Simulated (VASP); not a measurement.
# GaSb in VASP: notebook

The runs below take GaSb through single point, with PBE.

All numbers are computed with VASP 6.6.1; they aren't measurements. Logs are shortened: lines on timing, memory, paths and dates and some standing lists are left out, and cuts for length are marked.

**1. The cell of the first run**

Symmetry: I-4m2, No. 119, tetragonal system. The conventional cell has a = 4.417 Å, b = 4.417 Å, c = 6.091 Å, α = 90.00°, β = 90.00°, γ = 90.00°. Ga (site symmetry -4m2) has 4 Sb at 2.68 Å within 3.5 Å. Within 3.5 Å of Sb (site symmetry -4m2) lie 4 Ga at 2.68 Å.

**2. Single point, PBE (uniaxial strain along c: -2.0 %)**

Input file INCAR:

```
ALGO     = Normal         # electronic algorithm
EDIFF    = 1E-7           # SCF threshold, eV
ENCUT    = 520            # plane-wave cutoff, eV
GGA      = PE             # functional
ISIF     = 2              # what is computed and relaxed
ISMEAR   = 0              # smearing method
LASPH    = T              # aspherical terms in the spheres
LCHARG   = T              # write CHGCAR
LELF     = T              # ELF
LREAL    = F              # projectors in reciprocal space
LVHAR    = T            
LWAVE    = F              # write WAVECAR
NBANDS   = 26             # bands
NELM     = 80             # most SCF steps
PREC     = Accurate       # precision mode
SIGMA    = 0.1            # smearing width, eV
```

Input file KPOINTS:

```
k-points
0
Gamma
  12 12 8
```

Input file POSCAR:

```
GaSb
1.0
    3.1232823421      3.1232823421      0.0000000000
   -3.1232823421      3.1232823421      0.0000000000
    0.0000000000      0.0000000000      6.0911775030
Ga Sb
2 2
Direct
    0.0000000000      0.0000000000      0.0000000000
    0.5000000000      0.5000000000      0.5000000000
    0.5000000000      0.0000000000      0.2500000000
    0.0000000000      0.5000000000      0.7500000000
```

Potentials or basis: VASP PAW PBE potentials, release 64 (Ga_d, Sb).

Launch:

```sh
$ cat potpaw_PBE.64/Ga_d/POTCAR potpaw_PBE.64/Sb/POTCAR > POTCAR
$ mpirun -np 1 vasp_std > vasp.out
```

OUTCAR:

```text
EDIFF = 1E-7
   ENCUT = 520
   GGA = PE
   ISIF = 2
   ISMEAR = 0
   LASPH = T
   LREAL = F
   NELM = 80
   PREC = Accurate

 ion  position               nearest neighbor table
   1  0.000  0.000  0.000-   3 2.68   4 2.68   4 2.68   3 2.68
   2  0.500  0.500  0.500-   3 2.68   4 2.68   3 2.68   4 2.68
   3  0.500  0.000  0.250-   1 2.68   2 2.68   2 2.68   1 2.68
   4  0.000  0.500  0.750-   1 2.68   2 2.68   1 2.68   2 2.68

  LATTYP: Found a simple tetragonal cell.
 ALAT       =     4.4169882473
 C/A-ratio  =     1.3790341205

  Lattice vectors:

 A1 = (   3.1232823421,   3.1232823421,   0.0000000000)
 A2 = (  -3.1232823421,   3.1232823421,   0.0000000000)
 A3 = (   0.0000000000,   0.0000000000,   6.0911775030)

Analysis of symmetry for initial positions (statically):
=====================================================================
 Subroutine PRICEL returns following result:

  LATTYP: Found a body centered tetragonal cell.
 ALAT       =     4.4169882473
 C/A-ratio  =     1.3790341205

  Lattice vectors:

 A1 = (   0.0000000000,  -3.1232823421,  -3.0455887515)
 A2 = (   0.0000000000,   3.1232823421,  -3.0455887515)
 A3 = (   3.1232823421,   0.0000000000,   3.0455887515)

   2 primitive cells build up your supercell.

 Routine SETGRP: Setting up the symmetry group for a
 simple tetragonal supercell.

 Subroutine GETGRP returns: Found  8 space group operations
 (whereof  8 operations were pure point group operations)
 out of a pool of 16 trial point group operations.

The static configuration has the point symmetry D_2d.

Analysis of symmetry for dynamics (positions and initial velocities):
=====================================================================
 Subroutine PRICEL returns following result:

  LATTYP: Found a body centered tetragonal cell.
 ALAT       =     4.4169882473
 C/A-ratio  =     1.3790341205

  Lattice vectors:

 A1 = (   0.0000000000,  -3.1232823421,  -3.0455887515)
 A2 = (   0.0000000000,   3.1232823421,  -3.0455887515)
 A3 = (   3.1232823421,   0.0000000000,   3.0455887515)

[... 101 lines left out ...]
   ISTART =      0    job   : 0-new  1-cont  2-samecut
   ICHARG =      2    charge: 1-file 2-atom 10-const
   ISPIN  =      1    spin polarized calculation?
   LNONCOLLINEAR =      F non collinear calculations
   LSORBIT =      F    spin-orbit coupling
   LASPH  =      T    aspherical Exc in radial PAW
   ENCUT  =  520.0 eV  38.22 Ry    6.18 a.u.   8.21  8.21 11.33*2*pi/ulx,y,z
   NELM   =     80;   NELMIN=  2; NELMDL= -5     # of ELM steps
   EDIFF  = 0.1E-06   stopping-criterion for ELM
   LREAL  =      F    real-space projection
   EDIFFG = 0.1E-05   stopping-criterion for IOM
   NSW    =      0    number of steps for IOM
   IBRION =     -1    ionic relax: 0-MD 1-quasi-New 2-CG
   NFREE  =      0    steps in history (QN), initial steepest desc. (CG)
   ISIF   =      2    stress and relaxation
   ISYM   =      2    0-nonsym 1-usesym 2-fastsym
   POTIM  = 0.5000    time-step for ionic-motion
   TEBEG  =    0.0;   TEEND  =   0.0 temperature during run
   PSTRESS=    0.0 pullay stress
   NELECT =      36.0000    total number of electrons
   NUPDOWN=      -1.0000    fix difference up-down
   EMIN   =  10.00;   EMAX   =-10.00  energy-range for DOS
   EFERMI =   0.00;   METHOD = LEGACY
   ISMEAR =     0;   SIGMA  =   0.10  broadening in eV -4-tet -1-fermi 0-gaus
   EFERMI_NEDOS =   21; number of points for ismear=-14 and -15
   IALGO  =     38    algorithm
   IMIX   =      4    mixing-type and parameters
     AMIX     =   0.40;   BMIX     =  1.00
     AMIX_MAG =   1.60;   BMIX_MAG =  1.00
  volume/ion in A,a.u.               =      29.71       200.49
  Fermi-wavevector in a.u.,A,eV,Ry     =   1.099489  2.077734 16.447772  1.208877
  Thomas-Fermi vector in A             =   2.235885
   LORBIT       =      0    0 simple, 1 ext, 2 COOP (PROOUT), +10 PAW based schemes
   GGA     = PE    functional components
   LHFCALC =     F    Hartree Fock is set to
   AEXX    =    0.0000 exact exchange contribution
   IVDW    =     0    specifies the selected vdW correction
   LEPSILON=     F    determine dielectric tensor
   LRPA    =     F    only Hartree local field effects (RPA)
 non-spin polarized calculation
 Gauss-broadening in eV      SIGMA  =   0.10
  energy-cutoff  :      520.00
  volume of cell :      118.84
 maximum number of plane-waves:      3232
 NGX is ok and might be reduce to    36

 number of electron      35.9999992 magnetization

 Free energy of the ion-electron system (eV)
  ---------------------------------------------------
  ext. energy  EPLUGINS =         0.00000000
  ---------------------------------------------------
  free energy    TOTEN  =       -14.73889080 eV

  energy without entropy =      -14.73873165  energy(sigma->0) =      -14.73881123

 E-fermi :   4.5643     XC(G=0):  -8.9289

 val. band max:        4.4503654889   @ k =   0.0000   0.0000   0.0000
 cond. band min:       4.5863852750   @ k =   0.0000   0.0000   0.0000
 fundamental gap:      0.1360197861
 Fermi energy:         4.5643347244

 k-point     1 :       0.0000    0.0000    0.0000
  band No.  band energies     occupation
      1     -10.5060      2.00000
      2     -10.4686      2.00000
      3     -10.4686      2.00000
      4     -10.4650      2.00000
      5     -10.4468      2.00000
      6     -10.4468      2.00000
[... 685 lines left out ...]
     25      11.6527      0.00000
     26      11.9011      0.00000

 [... further k-points ...]

------------------------ aborting loop because EDIFF is reached ----------------------------------------

  FORCE on cell =-STRESS in cart. coord.  units (eV):
  Direction    XX          YY          ZZ          XY          YZ          ZX
  --------------------------------------------------------------------------------------
  -------------------------------------------------------------------------------------
  Total        0.1230385      0.1230385      0.8626789      0.0000000      0.0000000      0.0000000
  in kB        1.6588146      1.6588146     11.6307042      0.0000000      0.0000000      0.0000000
  external PRESSURE =       4.9827778 kB  Pullay stress =       0.0000000 kB

 VOLUME and BASIS-vectors are now :
 -----------------------------------------------------------------------------
  energy-cutoff  :      520.00
  volume of cell :      118.84
      direct lattice vectors                 reciprocal lattice vectors
     3.123282342  3.123282342  0.000000000     0.160087992  0.160087992  0.000000000
    -3.123282342  3.123282342  0.000000000    -0.160087992  0.160087992  0.000000000
     0.000000000  0.000000000  6.091177503     0.000000000  0.000000000  0.164171870

 POSITION                                       TOTAL-FORCE (eV/Angst)
 -----------------------------------------------------------------------------------
      0.00000      0.00000      0.00000         0.000000      0.000000     -0.000000
      0.00000      3.12328      3.04559         0.000000      0.000000      0.000000
      1.56164      1.56164      1.52279        -0.000000     -0.000000      0.000000
     -1.56164      1.56164      4.56838        -0.000000     -0.000000      0.000000
 -----------------------------------------------------------------------------------
    total drift:                               -0.000000      0.000000      0.000000

  FREE ENERGIE OF THE ION-ELECTRON SYSTEM (eV)
  ---------------------------------------------------
  free  energy   TOTEN  =       -14.7388907979 eV

  energy  without entropy=      -14.7387316527  energy(sigma->0) =      -14.73881123
```

stdout:

```text
POSCAR found type information on POSCAR GaSb
 POSCAR found :  2 types and       4 ions
 scaLAPACK will be used
 LDA part: xc-table for (Slater+PW92), standard interpolation
 POSCAR, INCAR and KPOINTS ok, starting setup
 FFT: planning ... GRIDC
 FFT: planning ... GRID_SOFT
 FFT: planning ... GRID
 WAVECAR not read
 entering main loop
```

Run time: 14 min. Hardware: 1 thread of Intel Xeon 8259CL, shared host; peak memory 0.48 GiB.

Results:

| Quantity | Value |
| --- | --- |
| Free energy | -14.7389 eV |
| Pressure | 0.5 GPa |
| Band gap on the k mesh | 0.14 eV |

Levels at points of the mesh, in eV from the valence-band top:
```tsv
k point	band 14	band 15	band 16	band 17	band 18	band 19	band 20	band 21	band 22	band 23
(0.00, 0.00, 0.00)	-2.49	-2.49	-0.18	0.00	0.00	0.14	0.87	1.27	2.79	2.86
(0.50, 0.00, 0.00)	-5.36	-2.92	-2.92	-1.21	-1.21	1.89	1.89	4.60	4.60	4.72
(0.50, 0.50, 0.00)	-6.63	-2.36	-2.36	-2.34	-2.34	1.05	1.05	1.42	1.42	8.44
(0.00, 0.00, 0.50)	-3.93	-1.60	-1.60	-1.60	-1.60	1.21	1.21	2.72	2.72	5.45
(0.50, 0.00, 0.50)	-6.14	-1.14	-1.14	-0.96	-0.96	0.37	0.37	3.73	3.73	3.87
(0.50, 0.50, 0.50)	-6.50	-3.13	-3.13	-2.92	-2.92	3.76	3.76	4.50	4.50	4.55
```

Caveat: the cell differs from its parent crystal (uniaxial strain along c: -2.0 %); semilocal functionals underestimate gaps, and a narrow one can read as zero; spin-orbit coupling is left out, which moves the levels of the heavy elements. A k mesh can miss the band edges.

(Continued in part 2 of 2.)

The gap in the log of VASP goes by the Fermi energy; the results here count the filled bands.